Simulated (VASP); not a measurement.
Write the native input for VASP 6.6.1 that does the following.

- Task: single point
- Functional: PBE
- Potentials or basis: VASP PAW PBE potentials, release 64 (Mo_sv)
- Cutoff: 400 eV
- k mesh: 1 × 1 × 1
- Occupations: methfessel-paxton, width 0.1 eV
- Spin: no spin polarisation
- Dipole correction: no
- Further INCAR settings: LREAL = Auto; ALGO = Normal; EDIFF = 1e-06; NBANDS = 238

The structure of Mo (a cell with a defect) lies in POSCAR:

```
Mo
1.0
    0.0000000000      6.3226243300      6.3226243300
    6.3226243300      0.0000000000      6.3226243300
    6.3226243300      6.3226243300      0.0000000000
Mo
31
Direct
   -0.0006866611     -0.0007238292     -0.0011265101
    0.1248408823      0.1237590531      0.1255323673
    0.2490419196      0.2492423111      0.2488121100
    0.4384024505      0.4366258148      0.4382653239
   -0.0003487476     -0.0012866493      0.5016874061
    0.1243523194      0.1253126801      0.6218104690
    0.2467930907      0.2465890615      0.7534676665
    0.3796255913      0.3803955248      0.8644397824
   -0.0017950616      0.5009102763     -0.0004584331
    0.1261500697      0.6220960308      0.1259025459
    0.2456089306      0.7510689790      0.2463866140
    0.3812223966      0.8653379854      0.3810299133
    0.0099374875      0.4934749935      0.4950550336
    0.1228643297      0.6285087952      0.6279561765
    0.2529223494      0.7484281452      0.7501850106
    0.3734537079      0.8764816966      0.8749109881
    0.5010697828     -0.0019691190      0.0001845753
    0.6217141482      0.1260372210      0.1248903871
    0.7525362495      0.2455836246      0.2467178055
    0.8644792439      0.3811894198      0.3801909420
    0.4931974979      0.0094339782      0.4941902819
    0.6293098075      0.1229906222      0.6292988943
    0.7483906607      0.2528147991      0.7494131792
    0.8764045135      0.3738529093      0.8759257566
    0.4948645272      0.4942249194      0.0108063514
    0.6272389902      0.6279485057      0.1222921780
    0.7499888104      0.7492829326      0.2536004697
    0.8748264504      0.8758038927      0.3736361480
    0.6259067111      0.6249232587      0.6266458029
    0.7502536530      0.7502674131      0.7500039149
    0.8758418516      0.8746266916      0.8766261778
```

One way to write it, as run:

INCAR

```
ALGO     = Normal         # electronic algorithm
EDIFF    = 1E-6           # SCF threshold, eV
ENCUT    = 400            # plane-wave cutoff, eV
GGA      = PE             # functional
GGA_COMPAT= False        
ISIF     = 2              # what is computed and relaxed
ISMEAR   = 1              # smearing method
LASPH    = True           # aspherical terms in the spheres
LCHARG   = False          # write CHGCAR
LREAL    = Auto         
LWAVE    = False          # write WAVECAR
NBANDS   = 238            # bands
NELM     = 120            # most SCF steps
PREC     = Accurate       # precision mode
SIGMA    = 0.1            # smearing width, eV
```

KPOINTS

```
k-points
0
Gamma
  1 1 1
```

Potentials or basis: VASP PAW PBE potentials, release 64 (Mo_sv).

Command:

```sh
$ cat potpaw_PBE.64/Mo_sv/POTCAR > POTCAR
$ mpirun -np 1 vasp_gam > vasp.out
```

Results of the run:

```json
{"Pressure": "-11.8 GPa", "Largest force": "0.044 eV/Å"}
```

Caveat: the k points lie up to 0.86 Å⁻¹ apart.

Run time: 9.9 min on 1 thread of Intel Xeon 8259CL (shared host), peak memory 0.47 GiB.
